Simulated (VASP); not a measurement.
Input of a VASP 6.6.1 run:

Contents of INCAR:

```
PREC = Accurate
ENCUT = 520
EDIFF = 1E-6
ISMEAR = 0
SIGMA = 0.1
LREAL = F
LASPH = T
NELM = 200
ALGO = Normal
ISIF = 2
LWAVE = F
LCHARG = T
ISPIN = 2
MAGMOM = 0 0 0 3
LORBIT = 11
LMAXMIX = 4
LDIPOL = T
IDIPOL = 3
DIPOL = 0.5 0.5 0.338
GGA = PS
LELF = T
LVHAR = T
LVACPOTAV = T
NBANDS = 36
GGA_COMPAT = F
NELMDL = -8
```

KPOINTS

```
regular mesh
0
Gamma
  12 12 1
```

File POSCAR:

```
W3N
1.0
    2.8270069230      0.0000000000      0.0000000000
   -1.4135034615      2.4482598120      0.0000000000
    0.0000000000      0.0000000000     21.6494001869
W N
3 1
Direct
    0.6666666667      0.3333333333      0.1847626246
    0.3333333333      0.6666666667      0.2921453723
    0.0000000000      0.0000000000      0.3995214700
    0.6666666667     -0.6666666667      0.4757360526
```

Potentials or basis: VASP PAW PBE potentials, release 64 (W_sv, N).

Command:

```bash
$ cat potpaw_PBE.64/W_sv/POTCAR potpaw_PBE.64/N/POTCAR > POTCAR
$ mpirun -np 1 vasp_std > vasp.out
```

(1) Estimate the net moment.

(2) Estimate the largest force.

Results:

(1) 0.00 μB per cell.

(2) 5.657 eV/Å.

Caveat: the PAW data sets were made with another functional, which shifts forces and pressure a little.

Cost: the PBEsol single point behind this (4 atoms in its input) took 14 min of wall time on one MPI rank of virtual AMD Turin. The host was shared with other jobs.
